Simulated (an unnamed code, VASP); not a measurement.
## Sn: VASP beside the unnamed code

The input INCAR:

```
PREC     = Accurate       # precision mode
ENCUT    = 520            # plane-wave cutoff, eV
EDIFF    = 1E-6           # SCF threshold, eV
ISMEAR   = 0              # smearing method
SIGMA    = 0.15           # smearing width, eV
LREAL    = False          # projectors in reciprocal space
LASPH    = True           # aspherical terms in the spheres
NELM     = 100            # most SCF steps
ALGO     = Fast           # electronic algorithm
ISIF     = 2              # what is computed and relaxed
LWAVE    = False          # write WAVECAR
LCHARG   = True           # write CHGCAR
GGA      = PS             # functional
LELF     = True           # ELF
LVHAR    = True         
NBANDS   = 13             # bands
```

File KPOINTS:

```
Automatic mesh
0
Gamma
  18 18 18
```

File POSCAR:

```
Sn
1.0
   -1.9230715965      1.9230715965      1.9514913738
    1.9230715965     -1.9230715965      1.9514913738
    1.9230715965      1.9230715965     -1.9514913738
Sn
1
Direct
    0.0000000000      0.0000000000      0.0000000000
```

Input for the unnamed code:

```yaml
crystal:
  lattice:
    - [-1.9230715965, 1.9230715965, 1.9514913738]
    - [1.9230715965, -1.9230715965, 1.9514913738]
    - [1.9230715965, 1.9230715965, -1.9514913738]
  atoms:
    - { symbol: Sn, position: [0.0, 0.0, 0.0] }
basis:
  ecutwfc: 420
kpoints:
  mp_grid: { grid: [18, 18, 18] }
hamiltonian:
  xc: pbesol
scf:
  occupations: { method: gaussian, width: 0.15 }
output:
  forces: true
  stress: true
  eigenvalues: true
```

Change from the starting cell: strain +0.015 along x and y, +0.030 along z, atoms carried along.

Alike in both runs: task single point; functional PBEsol; k mesh 18 × 18 × 18; occupations gaussian, width 0.15 eV; no spin polarisation.

|  | VASP | unnamed code |
| --- | --- | --- |
| version | VASP 6.6.1 | unnamed code |
| potentials or method | VASP PAW PBE potentials, release 64 (Sn_d) | scalar-relativistic, plane waves, PAW |
| plane-wave cutoff (eV) | 520 | 420 |
| valence electrons in the cell | 14 | 14 |

```tsv
	VASP	unnamed code	unnamed code less VASP
gap on the k mesh at the Fermi level (eV)	none	none	-
pressure (GPa)	-4.3	-4.3	-0.03
traceless stress, the component that is largest in VASP (GPa)	0.24	0.24	0.000
```

VASP's potentials were made for PBE, not for PBEsol. A gap of «none» marks a metal or a gap that the smearing closes. The functional is the same, so the differences come from potentials, cutoffs and numerics.

Cost of the runs:

|  | VASP | unnamed code |
| --- | --- | --- |
| wall time | not given | 18 s |
| run on | 1 core | 1 thread |
| processor | Intel Xeon 6975P-C (Granite Rapids) | Intel Xeon at 2.5 GHz (Skylake/Cascade Lake) |
| launch command | `mpirun -np 1 vasp_std > vasp.out` | `dft run input.yaml --threads 1 --pin off --max-ram 2560MiB --backend cpu --events-out ev --progress --plain --runs-dir out` |

Each time is that of a single run on a host shared with other jobs, which can slow it. A run may also have computed things that aren't shown. The unnamed code was a development build. These times show the scale of the cost.
